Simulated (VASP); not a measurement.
MgAl15N15 (a cell with a defect), 31 atoms in the cell. The cell holds a defect, 31 atoms: a = 6.260 Å, b = 6.260 Å, c = 10.035 Å, α = 90.00°, β = 90.00°, γ = 120.00°. 

| Property | Result |
| --- | --- |
| Program | VASP 6.6.1 |
| Task | single point |
| Functional | PBE |
| Potentials or basis | VASP PAW PBE potentials, release 64 (Al, Mg, N) |
| Cutoff | 520 eV |
| k mesh | 1 × 1 × 1, shifted |
| Occupations | fermi-dirac, width 0.01 eV |
| Spin | no spin polarisation |
| Dipole correction | no |
| Further INCAR settings | LREAL = Auto; ALGO = Normal; EDIFF = 1e-06; NBANDS = 82 |

Potentials or basis: VASP PAW PBE potentials, release 64 (Al, Mg, N).

Command:

```bash
$ cat potpaw_PBE.64/Al/POTCAR potpaw_PBE.64/Mg/POTCAR potpaw_PBE.64/N/POTCAR > POTCAR
$ mpirun -np 1 vasp_std > vasp.out
```

Hardware: 1 thread of Intel Xeon 8481C, on a shared host.

Q: How long does it take, and how much memory?

A: Run time: 11 min on 1 thread of Intel Xeon 8481C, on a shared host, peak memory 0.48 GiB. Counts: scf iterations 18, k points 6.
